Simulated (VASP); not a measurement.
Runs of VASP 6.6.1 on HfO2. The structure is cubic, space group Fm-3m (No. 225). Conventional cell: a = 5.058 Å, b = 5.058 Å, c = 5.058 Å, α = 90.00°, β = 90.00°, γ = 90.00°. Hf (site symmetry m-3m) has 8 O at 2.19 Å within 2.9 Å. Within 2.9 Å of O (site symmetry -43m) lie 4 Hf at 2.19 Å and 6 O at 2.53 Å. 

| level | potentials or basis | k mesh | cutoff (eV) | smearing | grid for exact exchange (PRECFOCK) | share of exact exchange | screening parameter | gap on the mesh (eV) | pressure (GPa) |
| --- | --- | --- | --- | --- | --- | --- | --- | --- | --- |
| PBE-based screened hybrid with 30 % exact exchange | VASP PAW PBE potentials, release 64 (Hf_pv, O) | 4 × 4 × 4 | 520 | gaussian 0.01 eV | Normal | 0.3 | 0.3 1/Å | 5.37 | -6.3 |
| r2SCAN | VASP PAW PBE potentials, release 64 (Hf_pv, O) | 2 × 2 × 2 | 660 | gaussian 0.01 eV | - | - | - | (c) | -0.4 |
| r2SCAN | VASP PAW PBE potentials, release 64 (Hf_pv, O) | 6 × 6 × 6 | 660 | gaussian 0.001 eV | - | - | - | 4.32 | -4.3 |
| PBE | VASP PAW PBE potentials, release 64 (Hf_pv, O) | 4 × 4 × 4 | 600 | gaussian 0.01 eV | - | - | - | (b) | 1.9 |
| LDA | VASP PAW LDA potentials, release 64 (Hf_pv, O) | 6 × 6 × 6 | 600 | gaussian 0.01 eV | - | - | - | (a) | -12.3 |

Alike in all rows: task single point; no spin polarisation; cell as given.

Fill in the values left out.

(a) 3.61; (b) 3.82; (c) 4.14.

Caveats: some runs use coarse meshes; spin-orbit coupling is left out, which moves the levels of the heavy elements; the PAW data sets were made with another functional, which shifts forces and pressure a little (at least some runs); the cell stands under tension (at least some runs).

A k mesh can miss the band edges, and the runs leave out spin-orbit coupling on Hf.

Cost: 5 timed runs behind this (inputs of 3 atoms) took 12 s to 7.2 min of wall time each (median 17 s), on one MPI rank of Intel Xeon (Emerald Rapids) or Intel Xeon 8481C. Among them: PBE single point, 12 s; LDA single point, 14 s; r2SCAN single point (2 runs), 17 to 28 s each. Launch command: `mpirun -np 1 vasp_std > vasp.out`. Each time covers all that its run computed. The hosts were shared with other jobs.
